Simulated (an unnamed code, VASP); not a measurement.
CO: VASP beside the unnamed code

INCAR

```
PREC = Accurate
ENCUT = 1000
EDIFF = 1E-6
ISMEAR = 0
SIGMA = 0.01
LREAL = False
LASPH = True
NELM = 120
ALGO = Normal
ISIF = 2
LWAVE = False
LCHARG = False
GGA = PE
IVDW = 12
NBANDS = 12
GGA_COMPAT = False
NELMDL = -8
```

The input KPOINTS:

```
regular mesh
0
Gamma
  1 1 1
```

The input POSCAR:

```
CO
1.0
   12.0000000000      0.0000000000      0.0000000000
    0.0000000000     12.5000000000      0.0000000000
    0.0000000000      0.0000000000     13.0000000000
O C
1 1
Direct
    0.5000000000      0.5000000000      0.5436613300
    0.5000000000      0.5000000000      0.4563386700
```

Input for the unnamed code:

```yaml
crystal:
  lattice:
    - [12.0, 0.0, 0.0]
    - [0.0, 12.5, 0.0]
    - [0.0, 0.0, 13.0]
  atoms:
    - { symbol: O, position: [0.5, 0.5, 0.54366133] }
    - { symbol: C, position: [0.5, 0.5, 0.45633867] }
scf:
  occupations: { method: gaussian, width: 0.01 }
output:
  forces: true
hamiltonian:
  xc: pbe
  dispersion: d3bj
kpoints:
  mp_grid: { grid: [1, 1, 1] }
```

Alike in both runs: task single point; functional PBE; dispersion D3(BJ); k mesh 1 × 1 × 1; occupations gaussian, width 0.01 eV; no spin polarisation.

|  | VASP | unnamed code |
| --- | --- | --- |
| version | VASP 6.6.1 | unnamed code |
| potentials or method | VASP PAW PBE potentials, release 64 (O_h, C_h) | scalar-relativistic, plane waves, PAW |
| plane-wave cutoff (eV) | 1000 | 420 |
| valence electrons in the cell | 10 | 10 |

|  | VASP | unnamed code | unnamed code less VASP |
| --- | --- | --- | --- |
| rms of the force components (eV/Å) | 0.023 | 0.000 | -0.0224 |

Atom by atom the forces differ by 0.023 eV/Å (rms over components).

Cost of the runs:

|  | VASP | unnamed code |
| --- | --- | --- |
| wall time | not given | 1.5 s |
| run on | 1 core | 4 threads |
| processor | Intel Xeon Platinum 8488C (Sapphire Rapids) | Arm Neoverse V1 |
| launch command | `mpirun -np 1 vasp_gam > vasp.out` | `dft run input.yaml --threads 4 --pin off --max-ram 12288MiB --backend cpu --events-out ev --progress --plain --runs-dir out` |

Each run was timed once on a shared host, so it is rough. A time includes anything else that the run computed. The unnamed code was a development build. These times show the scale of the cost.
